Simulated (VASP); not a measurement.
# Cu (Cmcm) in VASP: notebook

Cu is run at these levels: PBE; tasks: single point.

Everything below comes from runs of VASP 6.6.1. Logs are shortened: lines on timing, memory, paths and dates and some standing lists are left out, and cuts for length are marked.

## Step 1: The cell of the first run

The structure is orthorhombic, space group Cmcm (No. 63). Conventional cell: a = 4.167 Å, b = 2.764 Å, c = 4.167 Å, α = 90.00°, β = 90.00°, γ = 90.00°. Cu (site symmetry m2m) has 14 Cu at 2.39 to 2.95 Å within 3.2 Å.

## Step 2: Single point, PBE (atoms displaced along a vibrational mode)

Input file INCAR:

```
SYSTEM = Cu
ALGO     = Fast           ! electronic algorithm
EDIFF    = 1E-7           ! SCF threshold, eV
ENCUT    = 520            ! plane-wave cutoff, eV
GGA      = PE             ! functional
ISIF     = 2              ! what is computed and relaxed
ISMEAR   = 0              ! smearing method
LASPH    = .TRUE.         ! aspherical terms in the spheres
LCHARG   = .TRUE.         ! write CHGCAR
LELF     = .TRUE.         ! ELF
LREAL    = .FALSE.        ! projectors in reciprocal space
LVHAR    = .TRUE.       
LWAVE    = .FALSE.        ! write WAVECAR
NBANDS   = 18             ! bands
NELM     = 60             ! most SCF steps
PREC     = Accurate       ! precision mode
SIGMA    = 0.15           ! smearing width, eV
```

Input file KPOINTS:

```
k-points
0
G
  20 20 12
  0 0 0
```

Input file POSCAR:

```
Cu
1.0
   -1.4732621048      1.4732621048      1.3819816208
    1.4732621048     -1.4732621048      1.3819816208
    2.9465242096      2.9465242096      0.0000000000
Cu
2
Direct
   -0.0388210662     -0.0388210662      0.0000000000
    0.5388210662      0.5388210662      0.5000000000
```

Potentials or basis: VASP PAW PBE potentials, release 64 (Cu).

On the command line:

```
$ cat potpaw_PBE.64/Cu/POTCAR > POTCAR
$ mpirun -np 1 vasp_std > vasp.out
```

OUTCAR:

```text
SYSTEM = Cu
   EDIFF = 1E-7
   ENCUT = 520
   GGA = PE
   ISIF = 2
   ISMEAR = 0
   LASPH = .TRUE.
   LREAL = .FALSE.
   NELM = 60
   PREC = Accurate

 ion  position               nearest neighbor table
   1  0.961  0.961  0.000-   2 2.39   2 2.39   2 2.62   2 2.62
   2  0.539  0.539  0.500-   1 2.39   1 2.39   1 2.62   1 2.62

  LATTYP: Found a base centered orthorhombic cell.
 ALAT       =     2.7639632416
 B/A-ratio  =     1.5076229801
 C/A-ratio  =     1.5076229801

  Lattice vectors:

 A1 = (  -1.4732621048,   1.4732621048,   1.3819816208)
 A2 = (   1.4732621048,  -1.4732621048,   1.3819816208)
 A3 = (   2.9465242096,   2.9465242096,   0.0000000000)

Analysis of symmetry for initial positions (statically):
=====================================================================
 Subroutine PRICEL returns:
 Original cell was already a primitive cell.

 Routine SETGRP: Setting up the symmetry group for a
 base centered orthorhombic supercell.

 Subroutine GETGRP returns: Found  8 space group operations
 (whereof  4 operations were pure point group operations)
 out of a pool of  8 trial point group operations.

The static configuration has the point symmetry C_2v.
 The point group associated with its full space group is D_2h.

Analysis of symmetry for dynamics (positions and initial velocities):
=====================================================================
 Subroutine PRICEL returns:
 Original cell was already a primitive cell.

 Routine SETGRP: Setting up the symmetry group for a
 base centered orthorhombic supercell.

 Subroutine GETGRP returns: Found  8 space group operations
 (whereof  4 operations were pure point group operations)
 out of a pool of  8 trial point group operations.

The dynamic configuration has the point symmetry C_2v.
 The point group associated with its full space group is D_2h.

 Subroutine INISYM returns: Found  8 space group operations
 (whereof  4 operations are pure point group operations),
 and found     1 'primitive' translations

----------------------------------------------------------------------------------------

                                     Primitive cell

  volume of cell :      23.9967

  direct lattice vectors                    reciprocal lattice vectors
    -1.473262105  1.473262105  1.381981621    -0.169691462  0.169691462  0.361799312
     1.473262105 -1.473262105  1.381981621     0.169691462 -0.169691462  0.361799312
[... 77 lines left out ...]
   ISTART =      0    job   : 0-new  1-cont  2-samecut
   ICHARG =      2    charge: 1-file 2-atom 10-const
   ISPIN  =      1    spin polarized calculation?
   LNONCOLLINEAR =      F non collinear calculations
   LSORBIT =      F    spin-orbit coupling
   LASPH  =      T    aspherical Exc in radial PAW
   ENCUT  =  520.0 eV  38.22 Ry    6.18 a.u.   4.65  4.65  7.75*2*pi/ulx,y,z
   NELM   =     60;   NELMIN=  2; NELMDL= -5     # of ELM steps
   EDIFF  = 0.1E-06   stopping-criterion for ELM
   LREAL  =      F    real-space projection
   EDIFFG = 0.1E-05   stopping-criterion for IOM
   NSW    =      0    number of steps for IOM
   IBRION =     -1    ionic relax: 0-MD 1-quasi-New 2-CG
   NFREE  =      0    steps in history (QN), initial steepest desc. (CG)
   ISIF   =      2    stress and relaxation
   ISYM   =      2    0-nonsym 1-usesym 2-fastsym
   POTIM  = 0.5000    time-step for ionic-motion
   TEBEG  =    0.0;   TEEND  =   0.0 temperature during run
   PSTRESS=    0.0 pullay stress
   NELECT =      22.0000    total number of electrons
   NUPDOWN=      -1.0000    fix difference up-down
   EMIN   =  10.00;   EMAX   =-10.00  energy-range for DOS
   EFERMI =   0.00;   METHOD = LEGACY
   ISMEAR =     0;   SIGMA  =   0.15  broadening in eV -4-tet -1-fermi 0-gaus
   EFERMI_NEDOS =   21; number of points for ismear=-14 and -15
   IALGO  =     68    algorithm
   IMIX   =      4    mixing-type and parameters
     AMIX     =   0.40;   BMIX     =  1.00
     AMIX_MAG =   1.60;   BMIX_MAG =  1.00
  volume/ion in A,a.u.               =      12.00        80.97
  Fermi-wavevector in a.u.,A,eV,Ry     =   1.590370  3.005364 34.412918  2.529278
  Thomas-Fermi vector in A             =   2.689076
   LORBIT       =      0    0 simple, 1 ext, 2 COOP (PROOUT), +10 PAW based schemes
   GGA     = PE    functional components
   LHFCALC =     F    Hartree Fock is set to
   AEXX    =    0.0000 exact exchange contribution
   IVDW    =     0    specifies the selected vdW correction
   LEPSILON=     F    determine dielectric tensor
   LRPA    =     F    only Hartree local field effects (RPA)
 non-spin polarized calculation
 RMM-DIIS sequential band-by-band and
 Gauss-broadening in eV      SIGMA  =   0.15
  energy-cutoff  :      520.00
  volume of cell :       24.00
 maximum number of plane-waves:       664
   NGX =  9   NGY =  9   NGZ = 15

 number of electron      22.0000001 magnetization

 Free energy of the ion-electron system (eV)
  ---------------------------------------------------
  ext. energy  EPLUGINS =         0.00000000
  ---------------------------------------------------
  free energy    TOTEN  =        -7.32175207 eV

  energy without entropy =       -7.31361832  energy(sigma->0) =       -7.31768519

 E-fermi :   7.3893     XC(G=0): -12.6304

 val. band max:        7.3787693672   @ k =   0.5000   0.1500   0.1667
 cond. band min:       7.3987472764   @ k =   0.0500   0.0500   0.0000
 fundamental gap:      0.0199779092
 Fermi energy:         7.3892547410

 k-point     1 :       0.0000    0.0000    0.0000
  band No.  band energies     occupation
      1      -1.8302      2.00000
      2       2.4550      2.00000
      3       3.8862      2.00000
      4       4.1164      2.00000
      5       4.3981      2.00000
      6       4.4792      2.00000
[... 481 lines left out ...]
      5       3.8988      2.00000
      6       4.0718      2.00000
[... 10 lines left out ...]
     17      23.9337      0.00000
     18      26.3102      0.00000

 [... further k-points ...]
[... 5 lines left out ...]
  --------------------------------------------------------------------------------------
  -------------------------------------------------------------------------------------
  Total        0.3971890      0.3971890      0.1190638      0.2919453      0.0000000      0.0000000
  in kB       26.5189018     26.5189018      7.9494688     19.4921524      0.0000000      0.0000000
  external PRESSURE =      20.3290908 kB  Pullay stress =       0.0000000 kB

 VOLUME and BASIS-vectors are now :
 -----------------------------------------------------------------------------
  energy-cutoff  :      520.00
  volume of cell :       24.00
      direct lattice vectors                 reciprocal lattice vectors
    -1.473262105  1.473262105  1.381981621    -0.169691462  0.169691462  0.361799312
     1.473262105 -1.473262105  1.381981621     0.169691462 -0.169691462  0.361799312
     2.946524210  2.946524210  0.000000000     0.169691462  0.169691462  0.000000000

 POSITION                                       TOTAL-FORCE (eV/Angst)
 -----------------------------------------------------------------------------------
      0.00000      0.00000      2.65666         0.000000      0.000000      0.608100
      1.47326      1.47326      1.48928        -0.000000     -0.000000     -0.608100
 -----------------------------------------------------------------------------------
    total drift:                               -0.000000     -0.000000     -0.000000

  FREE ENERGIE OF THE ION-ELECTRON SYSTEM (eV)
  ---------------------------------------------------
  free  energy   TOTEN  =        -7.3217520693 eV

  energy  without entropy=       -7.3136183191  energy(sigma->0) =       -7.31768519
```

OSZICAR:

```text
N       E                     dE             d eps       ncg     rms          rms(c)
DAV:   1     0.126830053469E+03    0.12683E+03   -0.10528E+04 29868   0.219E+03
DAV:   2    -0.255929459972E+01   -0.12939E+03   -0.12265E+03 28024   0.290E+02
DAV:   3    -0.901627436062E+01   -0.64570E+01   -0.62034E+01 31222   0.882E+01
DAV:   4    -0.908770294025E+01   -0.71429E-01   -0.71375E-01 32648   0.999E+00
DAV:   5    -0.908869575171E+01   -0.99281E-03   -0.99278E-03 33772   0.101E+00    0.107E+01
RMM:   6    -0.799455727598E+01    0.10941E+01   -0.10683E+01 32674   0.577E+01    0.612E+00
RMM:   7    -0.734318970939E+01    0.65137E+00   -0.19376E+00 32230   0.258E+01    0.141E+00
RMM:   8    -0.732431612416E+01    0.18874E-01   -0.59194E-02 33517   0.225E+00    0.421E-01
RMM:   9    -0.732140197242E+01    0.29142E-02   -0.16389E-02 33899   0.244E+00    0.484E-02
RMM:  10    -0.732172757383E+01   -0.32560E-03   -0.28249E-03 36406   0.524E-01    0.183E-02
RMM:  11    -0.732175592991E+01   -0.28356E-04   -0.26010E-04 35093   0.243E-01    0.348E-02
RMM:  12    -0.732174996724E+01    0.59627E-05   -0.10856E-04 36078   0.149E-01    0.112E-02
RMM:  13    -0.732175308764E+01   -0.31204E-05   -0.32706E-05 38188   0.515E-02    0.785E-03
RMM:  14    -0.732175339999E+01   -0.31235E-06   -0.36078E-06 35009   0.166E-02    0.816E-03
RMM:  15    -0.732175257715E+01    0.82284E-06   -0.34833E-07 26960   0.887E-03    0.415E-03
RMM:  16    -0.732175208398E+01    0.49316E-06   -0.44606E-07 28077   0.106E-02    0.111E-03
RMM:  17    -0.732175206928E+01    0.14701E-07   -0.82957E-08 17227   0.270E-03
   1 F= -.73217521E+01 E0= -.73176852E+01  d E =-.813375E-02
```

Wall time 8.8 min (1 thread of Intel Xeon 8259CL, shared host); peak memory 0.37 GiB.

Results:

```
Free energy            : -7.3218 eV
Pressure               : 2.0 GPa
Largest force          : 0.608 eV/Å
Band gap on the k mesh : zero (bands 11 and 12 overlap by 6.36 eV)
```

Forces in eV/Å, atoms in the order of the input:
```
Cu   0.000  0.000  0.608
Cu   0.000  0.000 -0.608
```

Caveat: the cell differs from its parent crystal (atoms displaced along a vibrational mode).

## Step 3: Single point, PBE

Input file INCAR:

```
ALGO = Fast ; EDIFF = 1E-6
ENCUT = 520 ; GGA = PE
ISIF = 2 ; ISMEAR = 0
LASPH = True ; LCHARG = False
LREAL = False ; LWAVE = False
NBANDS = 18 ; NELM = 100
PREC = Accurate ; SIGMA = 0.15
```

Input file KPOINTS:

```
k-points
0
Gamma
  20 20 12
```

Input file POSCAR:

```
Cu
1.0
   -1.4732621048      1.4732621048      1.3819816208
    1.4732621048     -1.4732621048      1.3819816208
    2.9465242096      2.9465242096      0.0000000000
Cu
2
Direct
    0.0547661606     -0.0547661606      0.0000000000
    0.4452338394      0.5547661606      0.5000000000
```

Potentials or basis: VASP PAW PBE potentials, release 64 (Cu).

On the command line:

```
$ cat potpaw_PBE.64/Cu/POTCAR > POTCAR
$ mpirun -np 1 vasp_std > vasp.out
```

Run time: 7.5 min. Hardware: 1 thread of Intel Xeon 8259CL, shared host; peak memory 0.37 GiB.

The run converged. Its results:

```yaml
Free_energy: -7.4021 eV
Pressure: 1.4 GPa
Band_gap_on_the_k_mesh: zero (bands 11 and 12 overlap by 5.99 eV)
```

Forces on the atoms (eV/Å):
```
Cu  -0.001  0.001  0.000
Cu   0.001 -0.001  0.000
```

Stress tensor (GPa, compression positive):
```
 2.50 -1.79  0.00
-1.79  2.50  0.00
 0.00  0.00 -0.82
```

Levels at points of the mesh, in eV from the Fermi level:
```tsv
k point	band 8	band 9	band 10	band 11	band 12	band 13	band 14	band 15
(0.00, 0.00, 0.00)	-2.28	-2.20	-1.82	-1.56	-0.85	3.82	18.91	19.06
(0.50, 0.00, 0.00)	-1.78	-1.68	-1.65	0.03	0.90	7.75	8.12	9.75
(0.50, 0.50, 0.00)	-1.59	-1.47	-1.45	0.03	3.13	8.12	8.32	9.79
(0.00, 0.00, 0.50)	-2.55	-2.09	-2.09	-1.83	-1.83	12.59	12.59	20.74
(0.50, 0.00, 0.50)	-1.88	-1.54	-1.54	-0.10	-0.10	4.38	4.38	17.00
(0.50, 0.50, 0.50)	-2.11	-1.45	-1.45	2.00	2.00	5.51	5.51	12.90
```

## Step 4: Single point, PBE

Input file INCAR:

```
SYSTEM = Cu
PREC = Accurate
ENCUT = 520
EDIFF = 1E-6
ISMEAR = 0
SIGMA = 0.15
LREAL = .FALSE.
LASPH = .TRUE.
NELM = 60
ALGO = Fast
ISIF = 2
LWAVE = .FALSE.
LCHARG = .FALSE.
GGA = PE
NBANDS = 18
```

Input file KPOINTS:

```
regular mesh
0
G
  20 20 12
  0 0 0
```

Input file POSCAR:

```
Cu
1.0
   -1.4732621048      1.4732621048      1.3819816208
    1.4732621048     -1.4732621048      1.3819816208
    2.9465242096      2.9465242096      0.0000000000
Cu
2
Direct
    0.0547750306     -0.0547750306      0.0000000000
    0.4452249694      0.5547750306      0.5000000000
```

On the command line:

```
$ cat potpaw_PBE.64/Cu/POTCAR > POTCAR
$ mpirun -np 1 vasp_std > vasp.out
```

It took 6.7 min on 1 thread of Intel Xeon 8259CL, shared host; peak memory 0.37 GiB.

It converged, with:

| Property | Result |
| --- | --- |
| Free energy | -7.4021 eV |
| Pressure | 1.4 GPa |
| Band gap on the k mesh | zero (bands 11 and 12 overlap by 5.99 eV) |

Stress tensor (GPa, compression positive):
```
 2.50 -1.79  0.00
-1.79  2.50  0.00
 0.00  0.00 -0.82
```

Levels at points of the mesh, in eV from the Fermi level:
```
           k point  band 8  band 9  band 10  band 11  band 12  band 13  band 14  band 15
(0.00, 0.00, 0.00)   -2.28   -2.20    -1.82    -1.56    -0.85     3.82    18.91    19.06
(0.50, 0.00, 0.00)   -1.78   -1.68    -1.65     0.03     0.90     7.75     8.12     9.75
(0.50, 0.50, 0.00)   -1.59   -1.47    -1.45     0.03     3.12     8.12     8.32     9.79
(0.00, 0.00, 0.50)   -2.55   -2.09    -2.09    -1.83    -1.83    12.59    12.59    20.74
(0.50, 0.00, 0.50)   -1.88   -1.54    -1.54    -0.10    -0.10     4.38     4.38    17.00
(0.50, 0.50, 0.50)   -2.11   -1.45    -1.45     2.00     2.00     5.51     5.51    12.90
```
